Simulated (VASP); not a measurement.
Wanted: the native input for a VASP 6.6.1 run.

- Task: single point
- Functional: PBE
- Dispersion: D3(BJ)
- Potentials or basis: VASP PAW PBE potentials, release 64 (Ti_sv, N)
- Cutoff: 520 eV
- k mesh: 9 × 9 × 1
- Occupations: fermi-dirac, width 0.1 eV
- Spin: no spin polarisation
- Dipole correction: yes
- Further INCAR settings: ALGO = Normal; EDIFF = 1e-06; NBANDS = 28; NELMDL = -8

The structure of Ti3N lies in POSCAR:

```
Ti3N
1.0
    2.9075446931      0.0000000000      0.0000000000
   -1.4537723466      2.5180075669      0.0000000000
    0.0000000000      0.0000000000     19.9935258482
Ti N
3 1
Direct
    0.6666666667      0.3333333333      0.2000647625
    0.3333333333      0.6666666667      0.3124429306
    0.0000000000      0.0000000000      0.4248138079
    0.3333333333      0.6666666667      0.4625444547
```

One way to write it, as run:

INCAR

```
  PREC = Accurate
  ENCUT = 520
  EDIFF = 1E-6
  ISMEAR = -1
  SIGMA = 0.1
  LREAL = F
  LASPH = T
  NELM = 120
  ALGO = Normal
  ISIF = 2
  LWAVE = F
  LCHARG = F
  LDIPOL = T
  IDIPOL = 3
  DIPOL = 0.5 0.5 0.350
  GGA = PE
  IVDW = 12
  NBANDS = 28
  GGA_COMPAT = F
  NELMDL = -8
```

KPOINTS

```
Automatic mesh
0
Gamma
  9 9 1
```

Potentials or basis: VASP PAW PBE potentials, release 64 (Ti_sv, N).

Launch:

```console
$ cat potpaw_PBE.64/Ti_sv/POTCAR potpaw_PBE.64/N/POTCAR > POTCAR
$ mpirun -np 1 vasp_std > vasp.out
```

It gave:

```json
{
 "Largest force": "1.895 eV/Å",
 "Dispersion energy per atom": "-0.370 eV"
}
```

Caveat: three body term missing.

Wall time 2.1 min on 1 thread of Intel Xeon 6975P-C, on a shared host, peak memory 0.29 GiB.
